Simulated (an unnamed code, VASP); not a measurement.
Given: the input of a run of VASP 6.6.1 on HfN.

File POSCAR:

```
HfN
1.0
    0.0000000000      2.5029679880      2.5029679880
    2.5029679880      0.0000000000      2.5029679880
    2.5029679880      2.5029679880      0.0000000000
Hf N
1 1
Direct
    0.0000000000      0.0000000000      0.0000000000
    0.2500000000      0.2500000000      0.2500000000
```

Contents of INCAR.step1:

```
SYSTEM = HfN
PREC = Accurate
ENCUT = 520
EDIFF = 1E-5
ISMEAR = -1
SIGMA = 0.05
LREAL = .False.
LASPH = .True.
NELM = 60
ALGO = Normal
ISIF = 2
LWAVE = .True.
LCHARG = .False.
GGA = PE
NBANDS = 14
```

INCAR.step2

```
SYSTEM = HfN
PREC = Accurate
ENCUT = 520
EDIFF = 1E-7
ISMEAR = -1
SIGMA = 0.05
LREAL = .False.
LASPH = .True.
NELM = 60
ALGO = Normal
ISIF = 2
LWAVE = .False.
LCHARG = .False.
GGA = PE
LHFCALC = .True.
AEXX = 0.25
PRECFOCK = Normal
ISTART = 1
NBANDS = 14
```

File KPOINTS:

```
regular mesh
0
Gamma
  6 6 6
  0 0 0
```

Potentials or basis: VASP PAW PBE potentials, release 64 (Hf_pv, N).

The run is started by

```console
$ cat potpaw_PBE.64/Hf_pv/POTCAR potpaw_PBE.64/N/POTCAR > POTCAR
$ cp INCAR.step1 INCAR
$ mpirun -np 1 vasp_std > vasp.out
$ cp INCAR.step2 INCAR
$ mpirun -np 1 vasp_std > vasp.out
```

Problem. Translate it to the unnamed code. Potentials there: unnamed-code PAW.

Solution. As run (the cutoff follows the program's own potentials):

The input input.yaml:

```yaml
crystal:
  lattice:
    - [0.0, 2.502967988, 2.502967988]
    - [2.502967988, 0.0, 2.502967988]
    - [2.502967988, 2.502967988, 0.0]
  atoms:
    - { symbol: Hf, position: [0.0, 0.0, 0.0] }
    - { symbol: "N", position: [0.25, 0.25, 0.25] }
hamiltonian:
  xc: pbe0
  pseudopotentials: { kind: paw }
kpoints:
  mp_grid: { grid: [6, 6, 6] }
scf:
  occupations: { method: fermi_dirac, width: 0.05 }
output:
  forces: true
  stress: true
  eigenvalues: true
```

Potentials or basis: unnamed-code PAW.

The run is started by

```console
$ dft run input.yaml --threads 2 --pin off --max-ram 5632MiB --backend cpu --events-out ev --progress --plain --runs-dir out
```

Both were run:

|  | VASP | unnamed code | unnamed code less VASP |
| --- | --- | --- | --- |
| gap on the k mesh at the Fermi level (eV) | none | none | - |
| pressure (GPa) | -14.8 | -12.3 | +2.49 |

A gap of «none» marks a metal or a gap that the smearing closes. VASP's potentials hold 15 valence electrons a cell and the unnamed code's 31, so a difference there can come from the potentials and not from the codes.

The k mesh is coarse, so the values compare programs but aren't converged. Neither program's run includes spin-orbit coupling.

Run times:

- unnamed code: 84 s of wall time on 2 threads of an Intel Xeon at 2.5 GHz (Skylake/Cascade Lake), started by `dft run input.yaml --threads 2 --pin off --max-ram 5632MiB --backend cpu --events-out ev --progress --plain --runs-dir out`.

Each time is that of a single run on a host shared with other jobs, which can slow it. A time includes anything else that the run computed. The unnamed code was a development build. These times show the scale of the cost.
